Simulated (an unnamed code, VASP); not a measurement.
**SiO2 in VASP and in the unnamed code**

```xyz
18
Lattice="-4.4585 4.4585 4.4585 4.4585 -4.4585 4.4585 4.4585 4.4585 -4.4585" Properties=species:S:1:pos:R:3 pbc="T T T"
Si    2.2292    0.0000    4.4585
Si    0.0000    2.2292    4.4585
Si    4.4585    0.0000    2.2292
Si    4.4585    2.2292    0.0000
Si    2.2292    4.4585    0.0000
Si    0.0000    4.4585    2.2292
O    -1.3039    1.3039    4.7488
O     4.1681    1.3039    1.3039
O    -1.3039    4.7488    1.3039
O     1.3039   -1.3039    4.7488
O     4.7488   -1.3039    1.3039
O     1.3039    4.1681    1.3039
O     1.3039    1.3039    4.1681
O     4.7488    1.3039   -1.3039
O     1.3039    4.7488   -1.3039
O     3.1546    3.1546   -0.2904
O    -0.2904    3.1546    3.1546
O     3.1546   -0.2904    3.1546
```

Alike in both runs: functional PBE; k mesh 4 × 4 × 4; occupations fermi-dirac, width 0.01 eV; no spin polarisation.

The unnamed code relaxed the structure, and its values are those at the end. VASP's run is a single point on that final structure, the one shown.

|  | VASP | unnamed code |
| --- | --- | --- |
| version | VASP 6.6.1 | unnamed code |
| potentials or method | VASP PAW PBE potentials, release 64 (Si, O) | plane-wave PAW, scalar-relativistic |
| plane-wave cutoff (eV) | 520 | 420 |
| valence electrons in the cell | 96 | 96 |

```csv
,VASP,unnamed code,unnamed code less VASP
gap on the k mesh at the Fermi level (eV),5.62,5.62,+0.003
pressure (GPa),-0.5,-0.5,-0.03
rms of the force components (eV/Å),0.005,0.005,+0.0002
```

The unnamed code's warnings: stress scf threshold loose, xc potential rough in thin density.

Time and hardware:

- unnamed code: 24 s of wall time on 4 threads of an Arm Neoverse V1, started by `dft run input.yaml --threads 4 --pin off --max-ram 8192MiB --backend cpu --events-out ev --progress --plain --runs-dir out`.

Each run was timed once on a shared host, so it is rough. The unnamed code's time covers its whole relaxation, of 5 steps. The unnamed code was a development build.
